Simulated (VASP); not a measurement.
# GaPH2 in VASP: a series of runs

Runs on GaPH2. Level: PBE. Tasks: single point.

All numbers are computed with VASP 6.6.1; they aren't measurements. Logs are shortened: lines on timing, memory, paths and dates and some standing lists are left out, and cuts for length are marked.

**1. The cell of the first run**

The cell holds a wire or tube with vacuum around it, 20 atoms: a = 17.400 Å, b = 17.900 Å, c = 3.893 Å, α = 90.00°, β = 90.00°, γ = 90.00°.

**2. Single point, PBE**

Contents of INCAR:

```
PREC = Accurate ; ENCUT = 520
EDIFF = 1E-6 ; ISMEAR = 0
SIGMA = 0.05 ; LREAL = Auto
LASPH = True ; NELM = 100
ALGO = Normal ; ISIF = 2
LWAVE = False ; LCHARG = False
GGA = PE ; NBANDS = 66
```

Contents of KPOINTS:

```
regular mesh
0
Gamma
  1 1 9
```

Contents of POSCAR:

```
GaPH2
1.0
   17.4000000000      0.0000000000      0.0000000000
    0.0000000000     17.9000000000      0.0000000000
    0.0000000000      0.0000000000      3.8926748904
Ga P H
5 5 10
Direct
    0.5559292369      0.5360241862      0.0000000000
    0.4440707631      0.6897971924      0.5000000000
    0.4440707631      0.3822511799      0.5000000000
    0.6677877108      0.3822511799      0.5000000000
    0.3322122892      0.5360241862      0.0000000000
    0.5559292369      0.6129106893      0.5000000000
    0.5559292369      0.3053646768      0.5000000000
    0.6677877108      0.4591376831      0.0000000000
    0.4440707631      0.4591376831      0.0000000000
    0.3322122892      0.6129106893      0.5000000000
    0.6225628659      0.6587116604      0.5000000000
    0.5559292369      0.2595637057      0.2021520734
    0.5559292369      0.2595637057      0.7978479266
    0.4440707631      0.7404362943      0.8293107357
    0.4440707631      0.7404362943      0.1706892643
    0.3703983704      0.3316120781      0.5000000000
    0.7344213398      0.5049386541      0.0000000000
    0.7414601034      0.3316120781      0.5000000000
    0.2585398966      0.4853850844      0.0000000000
    0.2655786602      0.6587116604      0.5000000000
```

Potentials or basis: VASP PAW PBE potentials, release 64 (Ga_d, P, H).

Command:

```bash
> cat potpaw_PBE.64/Ga_d/POTCAR potpaw_PBE.64/P/POTCAR potpaw_PBE.64/H/POTCAR > POTCAR
> mpirun -np 1 vasp_std > vasp.out
```

OUTCAR:

```text
PREC = Accurate
   ENCUT = 520
   EDIFF = 1E-6
   ISMEAR = 0
   LREAL = Auto
   LASPH = True
   NELM = 100
   ISIF = 2
   GGA = PE

 ion  position               nearest neighbor table
   1  0.556  0.536  0.000-   9 2.38   6 2.38   6 2.38   8 2.38
   2  0.444  0.690  0.500-  14 1.57  15 1.57   6 2.38  10 2.38
   3  0.444  0.382  0.500-  16 1.57   7 2.38   9 2.38   9 2.38
   4  0.668  0.382  0.500-  18 1.57   7 2.38   8 2.38   8 2.38
   5  0.332  0.536  0.000-  19 1.57  10 2.38  10 2.38   9 2.38
   6  0.556  0.613  0.500-  11 1.42   2 2.38   1 2.38   1 2.38
   7  0.556  0.305  0.500-  12 1.42  13 1.42   3 2.38   4 2.38
   8  0.668  0.459  0.000-  17 1.42   1 2.38   4 2.38   4 2.38
   9  0.444  0.459  0.000-   1 2.38   5 2.38   3 2.38   3 2.38
  10  0.332  0.613  0.500-  20 1.42   5 2.38   5 2.38   2 2.38
  11  0.623  0.659  0.500-   6 1.42
  12  0.556  0.260  0.202-   7 1.42
  13  0.556  0.260  0.798-   7 1.42
  14  0.444  0.740  0.829-   2 1.57
  15  0.444  0.740  0.171-   2 1.57
  16  0.370  0.332  0.500-   3 1.57
  17  0.734  0.505  0.000-   8 1.42
  18  0.741  0.332  0.500-   4 1.57
  19  0.259  0.485  0.000-   5 1.57
  20  0.266  0.659  0.500-  10 1.42

  LATTYP: Found a simple orthorhombic cell.
 ALAT       =     3.8926748904
 B/A-ratio  =     4.4699340402
 C/A-ratio  =     4.5983804207

  Lattice vectors:

 A1 = (   0.0000000000,   0.0000000000,   3.8926748904)
 A2 = (  17.4000000000,   0.0000000000,   0.0000000000)
 A3 = (   0.0000000000,  17.9000000000,   0.0000000000)

Analysis of symmetry for initial positions (statically):
=====================================================================
 Subroutine PRICEL returns:
 Original cell was already a primitive cell.

 Routine SETGRP: Setting up the symmetry group for a
 simple orthorhombic supercell.

 Subroutine GETGRP returns: Found  2 space group operations
 (whereof  2 operations were pure point group operations)
 out of a pool of  8 trial point group operations.

The static configuration has the point symmetry C_1h.

Analysis of symmetry for dynamics (positions and initial velocities):
=====================================================================
 Subroutine PRICEL returns:
 Original cell was already a primitive cell.

 Routine SETGRP: Setting up the symmetry group for a
 simple orthorhombic supercell.

 Subroutine GETGRP returns: Found  2 space group operations
 (whereof  2 operations were pure point group operations)
 out of a pool of  8 trial point group operations.

The dynamic configuration has the point symmetry C_1h.

 Subroutine INISYM returns: Found  2 space group operations
 (whereof  2 operations are pure point group operations),
 and found     1 'primitive' translations

----------------------------------------------------------------------------------------

                                     Primitive cell

  volume of cell :    1212.4125

  direct lattice vectors                    reciprocal lattice vectors
    17.400000000  0.000000000  0.000000000     0.057471264  0.000000000  0.000000000
     0.000000000 17.900000000  0.000000000     0.000000000  0.055865922  0.000000000
     0.000000000  0.000000000  3.892674890     0.000000000  0.000000000  0.256892761

  length of vectors
    17.400000000 17.900000000  3.892674890     0.057471264  0.055865922  0.256892761

  position of ions in fractional coordinates (direct lattice)
     0.555929237  0.536024186  0.000000000
     0.444070763  0.689797192  0.500000000
     0.444070763  0.382251180  0.500000000
     0.667787711  0.382251180  0.500000000
     0.332212289  0.536024186  0.000000000
     0.555929237  0.612910689  0.500000000
[... 12 lines left out ...]
     0.258539897  0.485385084  0.000000000
     0.265578660  0.658711660  0.500000000

  ion indices of the primitive-cell ions
   primitive index   ion index
                 1           1
                 2           2
                 3           3
                 4           4
                 5           5
                 6           6
[... 12 lines left out ...]
                19          19
                20          20

----------------------------------------------------------------------------------------

 KPOINTS: regular mesh

Automatic generation of k-mesh.
 Grid dimensions read from file:
 generate k-points for:    1    1    9

 Generating k-lattice:

  Cartesian coordinates                     Fractional coordinates (reciprocal lattice)
     0.057471264  0.000000000  0.000000000     1.000000000  0.000000000  0.000000000
     0.000000000  0.055865922  0.000000000     0.000000000  1.000000000  0.000000000
     0.000000000  0.000000000  0.028543640     0.000000000  0.000000000  0.111111111

  Length of vectors
     0.057471264  0.055865922  0.028543640

  Shift w.r.t. Gamma in fractional coordinates (k-lattice)
     0.000000000  0.000000000  0.000000000

 Subroutine IBZKPT returns following result:
 ===========================================

 Found      5 irreducible k-points:

 Following reciprocal coordinates:
            Coordinates               Weight
  0.000000  0.000000  0.000000      1.000000
  0.000000  0.000000  0.111111      2.000000
  0.000000  0.000000  0.222222      2.000000
  0.000000  0.000000  0.333333      2.000000
  0.000000  0.000000  0.444444      2.000000
   k-points           NKPTS =      5   k-points in BZ     NKDIM =      5   number of bands    NBANDS=     66
   number of dos      NEDOS =    301   number of ions     NIONS =     20
   total plane-waves  NPLWV = 588000
   dimension x,y,z NGX =   140 NGY =  140 NGZ =   30
   dimension x,y,z NGXF=   280 NGYF=  280 NGZF=   60
   ions per type =               5   5  10
   NGX,Y,Z   is equivalent  to a cutoff of  13.38, 13.00, 12.81 a.u.
   NGXF,Y,Z  is equivalent  to a cutoff of  26.75, 26.00, 25.62 a.u.
 SYSTEM =  unknown system
   PREC   = accura    normal or accurate (medium, high low for compatibility)
   ISTART =      0    job   : 0-new  1-cont  2-samecut
   ICHARG =      2    charge: 1-file 2-atom 10-const
   ISPIN  =      1    spin polarized calculation?
   LNONCOLLINEAR =      F non collinear calculations
   LSORBIT =      F    spin-orbit coupling
   LASPH  =      T    aspherical Exc in radial PAW
   ENCUT  =  520.0 eV  38.22 Ry    6.18 a.u.  32.35 33.28  7.24*2*pi/ulx,y,z
   NELM   =    100;   NELMIN=  2; NELMDL= -5     # of ELM steps
   EDIFF  = 0.1E-05   stopping-criterion for ELM
   LREAL  =      T    real-space projection
   EDIFFG = 0.1E-04   stopping-criterion for IOM
   NSW    =      0    number of steps for IOM
   IBRION =     -1    ionic relax: 0-MD 1-quasi-New 2-CG
   NFREE  =      0    steps in history (QN), initial steepest desc. (CG)
   ISIF   =      2    stress and relaxation
   ISYM   =      2    0-nonsym 1-usesym 2-fastsym
   POTIM  = 0.5000    time-step for ionic-motion
   TEBEG  =    0.0;   TEEND  =   0.0 temperature during run
   PSTRESS=    0.0 pullay stress
   NELECT =     100.0000    total number of electrons
   NUPDOWN=      -1.0000    fix difference up-down
   EMIN   =  10.00;   EMAX   =-10.00  energy-range for DOS
   EFERMI =   0.00;   METHOD = LEGACY
   ISMEAR =     0;   SIGMA  =   0.05  broadening in eV -4-tet -1-fermi 0-gaus
   EFERMI_NEDOS =   21; number of points for ismear=-14 and -15
   IALGO  =     38    algorithm
   IMIX   =      4    mixing-type and parameters
     AMIX     =   0.40;   BMIX     =  1.00
     AMIX_MAG =   1.60;   BMIX_MAG =  1.00
  volume/ion in A,a.u.               =      60.62       409.09
  Fermi-wavevector in a.u.,A,eV,Ry     =   0.712620  1.346657  6.909410  0.507827
  Thomas-Fermi vector in A             =   1.800043
   LORBIT       =      0    0 simple, 1 ext, 2 COOP (PROOUT), +10 PAW based schemes
   GGA     = PE    functional components
   LHFCALC =     F    Hartree Fock is set to
   AEXX    =    0.0000 exact exchange contribution
   IVDW    =     0    specifies the selected vdW correction
   LEPSILON=     F    determine dielectric tensor
   LRPA    =     F    only Hartree local field effects (RPA)
 non-spin polarized calculation
 Gauss-broadening in eV      SIGMA  =   0.05
  energy-cutoff  :      520.00
  volume of cell :     1212.41
 maximum number of plane-waves:     32716
 NGX is ok and might be reduce to   140

 number of electron     100.0000000 magnetization

 number of electron      99.9999994 magnetization

 Free energy of the ion-electron system (eV)
  ---------------------------------------------------
  ext. energy  EPLUGINS =         0.00000000
  ---------------------------------------------------
  free energy    TOTEN  =       -75.59553352 eV

  energy without entropy =      -75.58758637  energy(sigma->0) =      -75.59155995

 E-fermi :  -1.4344     XC(G=0):  -2.6923

 val. band max:       -1.4445211802   @ k =   0.0000   0.0000   0.0000
 cond. band min:      -1.3970845416   @ k =   0.0000   0.0000   0.4444
 fundamental gap:      0.0474366386
 Fermi energy:        -1.4344477620

 k-point     1 :       0.0000    0.0000    0.0000
  band No.  band energies     occupation
      1     -17.9657      2.00000
      2     -17.8803      2.00000
      3     -17.8748      2.00000
      4     -17.7739      2.00000
      5     -17.7673      2.00000
      6     -17.7369      2.00000
[... 54 lines left out ...]
     61       1.0397      0.00000
     62       1.1077      0.00000

 k-point     2 :       0.0000    0.0000    0.1111
  band No.  band energies     occupation
      1     -17.9621      2.00000
      2     -17.8891      2.00000
      3     -17.8688      2.00000
      4     -17.7729      2.00000
      5     -17.7711      2.00000
      6     -17.7338      2.00000
[... 54 lines left out ...]
     61       0.9733      0.00000
     62       1.0571      0.00000

 k-point     3 :       0.0000    0.0000    0.2222
  band No.  band energies     occupation
      1     -17.9538      2.00000
      2     -17.9033      2.00000
      3     -17.8606      2.00000
      4     -17.7796      2.00000
      5     -17.7698      2.00000
      6     -17.7303      2.00000
[... 54 lines left out ...]
     61       1.2707      0.00000
     62       1.3640      0.00000

 k-point     4 :       0.0000    0.0000    0.3333
  band No.  band energies     occupation
      1     -17.9477      2.00000
      2     -17.9148      2.00000
      3     -17.8527      2.00000
      4     -17.7878      2.00000
      5     -17.7665      2.00000
      6     -17.7334      2.00000
[... 54 lines left out ...]
     61       1.5657      0.00000
     62       1.7249      0.00000

 k-point     5 :       0.0000    0.0000    0.4444
  band No.  band energies     occupation
      1     -17.9476      2.00000
      2     -17.9183      2.00000
      3     -17.8475      2.00000
      4     -17.7928      2.00000
      5     -17.7643      2.00000
      6     -17.7384      2.00000
[... 54 lines left out ...]
     61       1.5539      0.00000
     62       1.7822      0.00000
 [bands above 62 left out]

------------------------ aborting loop because EDIFF is reached ----------------------------------------

  FORCE on cell =-STRESS in cart. coord.  units (eV):
  Direction    XX          YY          ZZ          XY          YZ          ZX
  --------------------------------------------------------------------------------------
  -------------------------------------------------------------------------------------
  Total        0.2183350      0.4609720      5.3431381     -0.7711000      0.0000000      0.0000000
  in kB        0.2885250      0.6091646      7.0608432     -1.0189923      0.0000000      0.0000000
  external PRESSURE =       2.6528443 kB  Pullay stress =       0.0000000 kB

 VOLUME and BASIS-vectors are now :
 -----------------------------------------------------------------------------
  energy-cutoff  :      520.00
  volume of cell :     1212.41
      direct lattice vectors                 reciprocal lattice vectors
    17.400000000  0.000000000  0.000000000     0.057471264  0.000000000  0.000000000
     0.000000000 17.900000000  0.000000000     0.000000000  0.055865922  0.000000000
     0.000000000  0.000000000  3.892674890     0.000000000  0.000000000  0.256892761

 POSITION                                       TOTAL-FORCE (eV/Angst)
 -----------------------------------------------------------------------------------
      9.67317      9.59483      0.00000         0.135702      0.241050      0.000000
      7.72683     12.34737      1.94634        -0.280837      1.081541      0.000000
      7.72683      6.84230      1.94634        -0.896765      0.052340      0.000000
     11.61951      6.84230      1.94634         1.059230     -0.182422      0.000000
      5.78049      9.59483      0.00000        -0.965743     -0.021296      0.000000
      9.67317     10.97110      1.94634        -0.470443     -0.461985      0.000000
[... 12 lines left out ...]
      4.49859      8.68839      0.00000         0.057292     -0.126790      0.000000
      4.62107     11.79094      1.94634         0.048836     -0.018970      0.000000
 -----------------------------------------------------------------------------------
    total drift:                               -0.005097     -0.000712      0.000012

  FREE ENERGIE OF THE ION-ELECTRON SYSTEM (eV)
  ---------------------------------------------------
  free  energy   TOTEN  =       -75.5955335239 eV

  energy  without entropy=      -75.5875863671  energy(sigma->0) =      -75.59155995
```

Wall time 12 min (1 thread of Intel Xeon 6975P-C (Granite Rapids), shared host); peak memory 1.2 GiB.

What came out:

- Free energy: -75.5955 eV
- Largest force: 1.240 eV/Å
- Band gap on the k mesh: 0.05 eV (least direct gap 0.06 eV)

Forces in eV/Å, atoms in the order of the input:
```
Ga   0.136  0.241  0.000
Ga  -0.281  1.082  0.000
Ga  -0.897  0.052  0.000
Ga   1.059 -0.182  0.000
Ga  -0.966 -0.021  0.000
P   -0.470 -0.462  0.000
P   -0.029  1.240  0.000
P   -0.793 -0.287  0.000
P    0.767  0.169  0.000
P    0.937 -0.417  0.000
H   -0.002  0.002  0.000
H    0.071 -0.413  0.409
H    0.071 -0.413 -0.409
H    0.080 -0.137 -0.249
H    0.080 -0.137  0.249
H    0.095 -0.031  0.000
H    0.072 -0.101  0.000
H   -0.034 -0.036  0.000
H    0.057 -0.127  0.000
H    0.049 -0.019  0.000
```

Levels at points of the mesh, in eV from the valence-band top:
```
           k point  band 47  band 48  band 49  band 50  band 51  band 52  band 53  band 54
(0.00, 0.00, 0.00)    -2.73    -2.69    -2.42     0.00     0.06     0.39     0.54     0.86
```

**3. Single point, PBE**

This run uses another cell than the first one.

Contents of INCAR:

```
PREC = Accurate
ENCUT = 520
EDIFF = 1E-6
ISMEAR = 0
SIGMA = 0.05
LREAL = Auto
LASPH = True
NELM = 80
ALGO = Normal
ISIF = 2
LWAVE = False
LCHARG = False
GGA = PE
NBANDS = 66
```

Contents of KPOINTS:

```
Automatic mesh
0
Gamma
  1 1 9
```

Contents of POSCAR:

```
GaPH2
1.0
   17.4000000000      0.0000000000      0.0000000000
    0.0000000000     17.9000000000      0.0000000000
    0.0000000000      0.0000000000      4.0478332346
Ga P H
5 5 10
Direct
    0.5507753504      0.5343432347      0.0000000000
    0.4445739452      0.6999659320      0.5000000000
    0.4328778914      0.3843335483      0.5000000000
    0.6783253320      0.3827366827      0.5000000000
    0.3274478751      0.5363863311      0.0000000000
    0.5476155771      0.6068978521      0.5000000000
    0.5567436086      0.3181872369      0.5000000000
    0.6629877492      0.4552292879      0.0000000000
    0.4403662977      0.4571087651      0.0000000000
    0.3422269686      0.6092776775      0.5000000000
    0.6195746643      0.6450230485      0.5000000000
    0.5594802721      0.2651746937      0.2394172784
    0.5594802721      0.2651746937      0.7605827216
    0.4491542576      0.7441115540      0.8245164944
    0.4491542576      0.7441115540      0.1754835056
    0.3679488011      0.3240716569      0.5000000000
    0.7278132227      0.5038340474      0.0000000000
    0.7499775021      0.3302840823      0.5000000000
    0.2527070840      0.4875132730      0.0000000000
    0.2737303077      0.6530154103      0.5000000000
```

Potentials or basis: VASP PAW PBE potentials, release 64 (Ga_d, P, H).

Command:

```bash
> cat potpaw_PBE.64/Ga_d/POTCAR potpaw_PBE.64/P/POTCAR potpaw_PBE.64/H/POTCAR > POTCAR
> mpirun -np 1 vasp_std > vasp.out
```

Wall time 12 min (1 thread of Intel Xeon 6975P-C (Granite Rapids), shared host); peak memory 1.2 GiB.

Results (log left out):

* Free energy: -76.4047 eV
* Largest force: 0.054 eV/Å
* Band gap on the k mesh: 0.71 eV

Forces on the atoms (eV/Å):
```
Ga  -0.004  0.000  0.000
Ga  -0.001  0.043  0.000
Ga  -0.023 -0.014  0.000
Ga   0.023 -0.019  0.000
Ga  -0.029 -0.015  0.000
P    0.042  0.015  0.000
P    0.005 -0.053  0.000
P    0.023  0.024  0.000
P    0.009  0.003  0.000
P   -0.028  0.017  0.000
H   -0.031 -0.015  0.000
H   -0.002  0.024  0.023
H   -0.002  0.024 -0.023
H   -0.001 -0.016 -0.021
H   -0.001 -0.016  0.021
H    0.015  0.013  0.000
H   -0.025 -0.020  0.000
H   -0.018  0.011  0.000
H    0.017  0.011  0.000
H    0.029 -0.017  0.000
```

Levels at points of the mesh, in eV from the valence-band top:
```tsv
k point	band 47	band 48	band 49	band 50	band 51	band 52	band 53	band 54
(0.00, 0.00, 0.00)	-2.12	-2.10	-1.88	0.00	0.71	0.85	1.12	1.46
```
